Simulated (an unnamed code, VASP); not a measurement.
## MoS2 in VASP and in the unnamed code

The input INCAR:

```
SYSTEM = MoS2
PREC = Accurate ; ENCUT = 600
EDIFF = 1E-7 ; ISMEAR = 0
SIGMA = 0.1 ; LREAL = .False.
LASPH = .True. ; NELM = 60
ALGO = Normal ; ISIF = 3
LWAVE = .False. ; LCHARG = .False.
GGA = PE ; IBRION = 2
NSW = 70 ; EDIFFG = -0.005
```

The input KPOINTS:

```
Automatic mesh
0
Gamma
  18 18 8
  0 0 0
```

Contents of POSCAR:

```
MoS2
1.0
    3.1747657158      0.0000000000      0.0000000000
   -1.5873828579      2.7494277609      0.0000000000
    0.0000000000      0.0000000000      5.8065784942
Mo S
1 2
Direct
    0.0000000000      0.0000000000      0.5000000000
    0.3333333333      0.6666666667      0.2290831857
    0.6666666667      0.3333333333      0.7709168143
```

Input for the unnamed code:

```yaml
crystal:
  lattice:
    - [3.1747657158, 0.0, 0.0]
    - [-1.5873828579, 2.7494277609, 0.0]
    - [0.0, 0.0, 5.8065784942]
  atoms:
    - { symbol: Mo, position: [0.0, 0.0, 0.5] }
    - { symbol: S, position: [0.3333333333, 0.6666666667, 0.2290831857] }
    - { symbol: S, position: [0.6666666667, 0.3333333333, 0.7709168143] }
basis:
  ecutwfc: 420
kpoints:
  mp_grid: { grid: [18, 18, 8] }
hamiltonian:
  xc: pbe
scf:
  occupations: { method: gaussian, width: 0.1 }
output:
  forces: true
  stress: true
  eigenvalues: true
relax:
  adjacent_minimum: "off"
  f_tol: 0.005
  max_steps: 50
  cell: { stress_tol: 0.05 }
```

Alike in both runs: task relaxation of cell and atoms; functional PBE; k mesh 18 × 18 × 8; occupations gaussian, width 0.1 eV; no spin polarisation.

```csv
,VASP,unnamed code
version,VASP 6.6.1,unnamed code
potentials or method,"VASP PAW PBE potentials, release 64 (Mo_sv, S)","scalar-relativistic, plane waves, PAW"
plane-wave cutoff (eV),600,420
valence electrons in the cell,26,26
```

```tsv
	VASP	unnamed code	unnamed code less VASP
gap on the k mesh at the Fermi level, each at its own relaxed structure (eV)	none	none	-
relaxed volume (Å³/atom)	20.26	20.72	+0.459
relaxed length of the cell vector where the two differ most in proportion (Å)	6.873	7.031	+0.1576
```

A gap of «none» marks a metal or a gap that the smearing closes.

Noted on VASP's run: the volume moved by over 15 %.

Time and hardware:

- unnamed code: 86 s of wall time on 1 thread of an Intel Xeon 6975P-C (Granite Rapids), started by `dft run input.yaml --threads 1 --pin off --max-ram 2560MiB --backend cpu --events-out ev --progress --plain --runs-dir out`.

Each time is that of a single run on a shared host, so it is rough. The unnamed code's time covers its whole relaxation, of 13 steps. The unnamed code was a development build.
